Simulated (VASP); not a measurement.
Write the native input for VASP 6.6.1 that does the following.

```yaml
Task: relaxation of cell and atoms
Functional: PBE
Potentials_or_basis: VASP PAW PBE potentials, release 64 (Nb_sv, Te, Mo_sv)
Cutoff: 600 eV
k_mesh: 6 × 6 × 1
Occupations: gaussian, width 0.1 eV
Spin: no spin polarisation
Dipole_correction: no
Further_INCAR_settings: ALGO = Normal; EDIFF = 1e-07; IBRION = 2; EDIFFG = -0.04; NSW = 90; ISIF = 3
```

The structure of NbTe8Mo3 lies in POSCAR:

```
NbTe8Mo3
1.0
    3.7346338900      0.0000000000      0.0000000000
   -1.8673169400      3.2342878200      0.0000000000
    0.0000000000      0.0000000000     28.7019658700
Nb Te Mo
1 8 3
Direct
    0.0000000000      0.0000000000      0.0000000000
    0.6666666700      0.3333333300      0.1864080600
    0.6666666700      0.3333333300      0.4364080600
    0.6666666700      0.3333333300      0.6864080600
    0.6666666700      0.3333333300      0.9364080600
    0.3333333300      0.6666666700      0.0635919400
    0.3333333300      0.6666666700      0.3135919400
    0.3333333300      0.6666666700      0.5635919400
    0.3333333300      0.6666666700      0.8135919400
    0.0000000000      0.0000000000      0.2500000000
    0.0000000000      0.0000000000      0.5000000000
    0.0000000000      0.0000000000      0.7500000000
```

These files were run (other wordings do the same):

INCAR

```
ALGO = Normal ; EDIFF = 1E-7
EDIFFG = -0.04 ; ENCUT = 600
GGA = PE ; IBRION = 2
ISIF = 3 ; ISMEAR = 0
LASPH = T ; LCHARG = F
LREAL = F ; LWAVE = F
NELM = 80 ; NSW = 90
PREC = Accurate ; SIGMA = 0.1
```

KPOINTS

```
k-points
0
Gamma
  6 6 1
```

Potentials or basis: VASP PAW PBE potentials, release 64 (Nb_sv, Te, Mo_sv).

Run with:

```console
$ cat potpaw_PBE.64/Nb_sv/POTCAR potpaw_PBE.64/Te/POTCAR potpaw_PBE.64/Mo_sv/POTCAR > POTCAR
$ mpirun -np 1 vasp_std > vasp.out
```

It gave:

| Item | Value |
| --- | --- |
| Relaxed volume | 27.86 Å³/atom |
| Relaxed cell | a = 3.552 Å, b = 3.552 Å, c = 30.595 Å, α = 90.00°, β = 90.00°, γ = 120.00° |
| Space group after relaxing (to 0.1 Å) | P-3m1 (No. 164) |
| Energy gained by relaxing | 52.1 meV/atom |
| Ionic steps | 18 |
| Pressure after relaxing | 0.0 GPa |
| Largest force after relaxing | 0.024 eV/Å |
| Band gap on the k mesh | zero (an odd number of electrons rules out a gap without spin polarisation) |

Caveat: spin-orbit coupling is left out, which moves the levels of the heavy elements; this functional lacks dispersion, which binds layers or chains, so the pressure and a relaxed spacing across them are unreliable; an odd number of electrons without spin polarisation forces a metal; a magnetic or distorted state may lie lower.

Run time: 71 min on 1 thread of AMD EPYC 7R13 Processor (Zen 3) (shared host), peak memory 0.62 GiB.
